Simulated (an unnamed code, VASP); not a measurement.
# One calculation of CoO, two programs

```
Co O
1.0
     3.19765    0.00000    0.00000
    -1.59882    2.76924    0.00000
     0.00000    0.00000    5.22871
Co O
2 2
Direct
  0.33601 0.67748 0.49595
  0.01168 0.00692 0.00128
  0.34259 0.66310 0.86246
  0.98410 0.97670 0.37058
```

Change from the starting cell: atoms moved at random, drawn with an rms of 0.05 Å.

Alike in both runs: task single point; functional PBEsol; k mesh 10 × 10 × 5; occupations fermi-dirac, width 0.05 eV; collinear spin.

```csv
,VASP,unnamed code
version,VASP 6.6.1,unnamed code
potentials or method,"VASP PAW PBE potentials, release 64 (Co, O)",unnamed-code PAW
plane-wave cutoff (eV),520,420
valence electrons in the cell,30,46
```

The unnamed code gave:

| Quantity | Value |
| --- | --- |
| gap on the k mesh at the Fermi level (eV) | none |
| pressure (GPa) | -9.8 |
| traceless stress, the component that is largest in VASP (GPa) | -1.90 |
| rms of the force components (eV/Å) | 0.186 |
| net moment per atom (μB) | 0.01 |
| size of the moment on the site where the two differ most (μB) | 2.06 |

What did VASP give for the same quantities?

gap on the k mesh at the Fermi level (eV): none; pressure (GPa): -7.4; traceless stress, the component that is largest in VASP (GPa): -2.40; rms of the force components (eV/Å): 0.234; net moment per atom (μB): 1.44; size of the moment on the site where the two differ most (μB): 2.46.

The net moments are unlike, so the other rows may belong to different states. VASP's potentials were made for PBE, not for PBEsol. Site moments also hang on the region over which each program counts them. Atom by atom the forces differ by 0.200 eV/Å (rms over components). A gap of «none» marks a metal or a gap that the smearing closes. VASP's potentials hold 30 valence electrons a cell and the unnamed code's 46, so a difference there can come from the potentials and not from the codes.

Run times:

|  | VASP | unnamed code |
| --- | --- | --- |
| wall time | not given | 94 s |
| run on | 1 core | 1 thread |
| processor | Intel Xeon 6975P-C (Granite Rapids) | Intel Xeon at 2.3 GHz |
| launch command | `mpirun -np 1 vasp_std > vasp.out` | `dft run input.yaml --threads 1 --pin off --max-ram 3584MiB --backend cpu --events-out ev --progress --plain --runs-dir out` |

Each run was timed once on a host shared with other jobs, which can slow it. A time includes anything else that the run computed. The unnamed code was a development build.
